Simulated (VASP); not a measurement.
**YLuO: single point with PBE**

YLuO:

```xyz
6
Lattice="3.6459 0.0000 0.0000 -1.8229 3.1574 0.0000 0.0000 0.0000 11.9801" Properties=species:S:1:pos:R:3 pbc="T T T"
Y     1.8229    1.0525    4.5420
Y     0.0000    2.1050    7.4381
Lu    0.0000    2.1050    1.4568
Lu    1.8229    1.0525   10.5233
O     1.8229    1.0525    0.9144
O     0.0000    2.1050   11.0657
```

```yaml
Program: VASP 6.6.1
Task: single point
Functional: PBE
Potentials_or_basis: VASP PAW PBE potentials, release 64 (Y_sv, Lu, O)
Cutoff: 520 eV
k_mesh: 12 × 12 × 4
Occupations: gaussian, width 0.1 eV
Spin: no spin polarisation
Dipole_correction: no
Further_INCAR_settings: ALGO = Normal; EDIFF = 1e-06; NBANDS = 51
```

```json
{"Pressure": "0.4 GPa", "Largest force": "0.086 eV/Å", "Band gap on the k mesh": "zero (bands 42 and 43 overlap by 0.33 eV)"}
```

Forces in eV/Å, atoms in the order of the input:
```
Y    0.000  0.000  0.004
Y    0.000  0.000 -0.004
Lu   0.000  0.000  0.086
Lu   0.000  0.000 -0.086
O    0.000  0.000 -0.022
O    0.000  0.000  0.022
```

Stress tensor (GPa, compression positive):
```
0.55 0.00 0.00
0.00 0.55 0.00
0.00 0.00 0.19
```

Levels at points of the mesh, in eV from the Fermi level:
| k point | band 38 | band 39 | band 40 | band 41 | band 42 | band 43 | band 44 | band 45 | band 46 | band 47 |
| --- | --- | --- | --- | --- | --- | --- | --- | --- | --- | --- |
| (0.00, 0.00, 0.00) | -4.73 | -4.16 | -2.54 | -1.25 | -0.05 | 1.25 | 1.81 | 1.81 | 1.84 | 2.05 |
| (0.50, 0.00, 0.00) | -4.19 | -1.48 | -1.27 | -0.76 | -0.37 | -0.04 | 1.21 | 1.40 | 1.46 | 1.72 |
| (0.00, 0.00, 0.50) | -4.83 | -3.74 | -3.06 | -0.84 | -0.23 | 1.35 | 1.64 | 1.80 | 1.80 | 2.04 |
| (0.50, 0.00, 0.50) | -4.19 | -1.42 | -1.34 | -0.63 | -0.51 | 0.08 | 0.93 | 1.21 | 1.69 | 1.88 |

Wall time 13 min on 1 thread of Intel(R) Xeon(R) Platinum 8259CL CPU @ 2.50GHz (Skylake/Cascade Lake) (shared host), peak memory 0.57 GiB.

Caveat: spin-orbit coupling is left out, which moves the levels of the heavy elements.
